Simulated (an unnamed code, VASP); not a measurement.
# Co in VASP and in the unnamed code

```
CELL_PARAMETERS angstrom
2.49304 0.00000 0.00000
-1.24652 2.15904 0.00000
0.00000 0.00000 20.03690
ATOMIC_POSITIONS crystal
Co 0.00000 0.00000 0.40111
Co 0.33333 0.66667 0.50000
Co 0.00000 0.00000 0.59889
```

Alike in both runs: functional PBE; k mesh 15 × 15 × 1; occupations fermi-dirac, width 0.1 eV; collinear spin.

The unnamed code relaxed the structure, and its values are those at the end. VASP's run is a single point on that final structure, the one shown.

|  | VASP | unnamed code |
| --- | --- | --- |
| version | VASP 6.6.1 | unnamed code |
| potentials or method | VASP PAW PBE potentials, release 64 (Co) | PAW with the unnamed code's default frozen-core files, scalar-relativistic |
| plane-wave cutoff (eV) | 520 | 420 |
| valence electrons in the cell | 27 | 51 |

The unnamed code gave:

| Property | Result |
| --- | --- |
| rms of the force components (eV/Å) | 0.003 |
| net moment per atom (μB) | 1.70 |
| size of the moment on the site where the two differ most (μB) | 1.74 |

What did VASP give for the same quantities?

rms of the force components (eV/Å): 0.012; net moment per atom (μB): 1.69; size of the moment on the site where the two differ most (μB): 1.68.

Site moments also hang on the region over which each program counts them. With one functional, cell and mesh, what is left measures potentials, basis and numerics. VASP's potentials hold 27 valence electrons a cell and the unnamed code's 51, so a difference there can come from the potentials and not from the codes. The unnamed code's warnings: stress scf threshold loose.

Time and hardware:

|  | VASP | unnamed code |
| --- | --- | --- |
| wall time | not given | 29 s |
| run on | 1 core | 2 threads |
| processor | Intel Xeon 6975P-C (Granite Rapids) | Intel Xeon Platinum 8488C (Sapphire Rapids) |
| launch command | `mpirun -np 1 vasp_std > vasp.out` | `dft run input.yaml --threads 2 --pin off --max-ram 6144MiB --backend cpu --events-out ev --progress --plain --runs-dir out` |

Each time is that of a single run on a host shared with other jobs, which can slow it. The unnamed code's time covers its whole relaxation, of 4 steps. The unnamed code was a development build.
